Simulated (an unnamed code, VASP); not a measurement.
**GaN: VASP beside the unnamed code**

```xyz
2
Lattice="0.0000 2.2490 2.2490 2.2490 0.0000 2.2490 2.2490 2.2490 0.0000" Properties=species:S:1:pos:R:3 pbc="T T T"
Ga    0.0000    0.0000    0.0000
N     1.1245    1.1245    1.1245
```

Alike in both runs: task single point; functional HSE06; k mesh 6 × 6 × 6; no spin polarisation.

|  | VASP | unnamed code |
| --- | --- | --- |
| version | VASP 6.6.1 | unnamed code |
| potentials or method | VASP PAW PBE potentials, release 64 (Ga_d, N) | plane waves, PAW |
| plane-wave cutoff (eV) | 520 | 420 |
| occupations | gaussian, width 0.01 eV | fixed |
| valence electrons in the cell | 18 | 18 |

VASP gave:

- gap on the k mesh at the Fermi level (eV): 3.02
- pressure (GPa): -0.1

Question: Which values does the unnamed code return?

Answer: gap on the k mesh at the Fermi level (eV): 3.01; pressure (GPa): 0.0.

The unnamed code's warnings: stress exchange threshold loose, stress scf threshold loose.
